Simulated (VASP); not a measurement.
Wanted: the native input for a VASP 6.6.1 run.

```
Task                   : single point
Functional             : PBEsol
Potentials or basis    : VASP PAW PBE potentials, release 64 (Re, S)
Cutoff                 : 520 eV
k mesh                 : 10 × 10 × 6
Occupations            : gaussian, width 0.05 eV
Spin                   : collinear spin
Starting moments       : [0.05, 0.05, 0.0, 0.0] μB
Dipole correction      : no
Further INCAR settings : ALGO = Normal; EDIFF = 1e-06; NBANDS = 25
```

The structure of ReS lies in POSCAR:

```
ReS
1.0
    3.6329949006      0.0000000000      0.0000000000
   -1.8164974503      3.1462658757      0.0000000000
    0.0000000000      0.0000000000      5.2608498899
Re S
2 2
Direct
    0.0000000000      0.0000000000      0.0000000000
    0.0000000000      0.0000000000      0.5000000000
    0.3333333333      0.6666666667      0.2500000000
    0.6666666667      0.3333333333      0.7500000000
```

The input as run:

INCAR

```
PREC = Accurate
ENCUT = 520
EDIFF = 1E-6
ISMEAR = 0
SIGMA = 0.05
LREAL = False
LASPH = True
NELM = 150
ALGO = Normal
ISIF = 2
LWAVE = False
LCHARG = True
ISPIN = 2
MAGMOM = 0.05 0.05 0 0
LORBIT = 11
LMAXMIX = 4
GGA = PS
LELF = True
LVHAR = True
NBANDS = 25
```

KPOINTS

```
Automatic mesh
0
Gamma
  10 10 6
```

Potentials or basis: VASP PAW PBE potentials, release 64 (Re, S).

Run with:

```bash
$ cat potpaw_PBE.64/Re/POTCAR potpaw_PBE.64/S/POTCAR > POTCAR
$ mpirun -np 1 vasp_std > vasp.out
```

It gave:

```json
{"Pressure": "-5.1 GPa", "Band gap on the k mesh": "zero (filled and empty bands overlap)", "Net moment": "0.00 μB per cell", "Valence electrons inside the program's atomic spheres": "Re 6.08; S 3.62"}
```

Caveat: the cell stands under tension; the PAW data sets were made with another functional, which shifts forces and pressure a little; spin-orbit coupling is left out, which moves the levels of the heavy elements.

Run time: 2.1 min on 1 thread of Intel(R) Xeon(R) Platinum 8488C (Sapphire Rapids), on a shared host, peak memory 0.28 GiB.
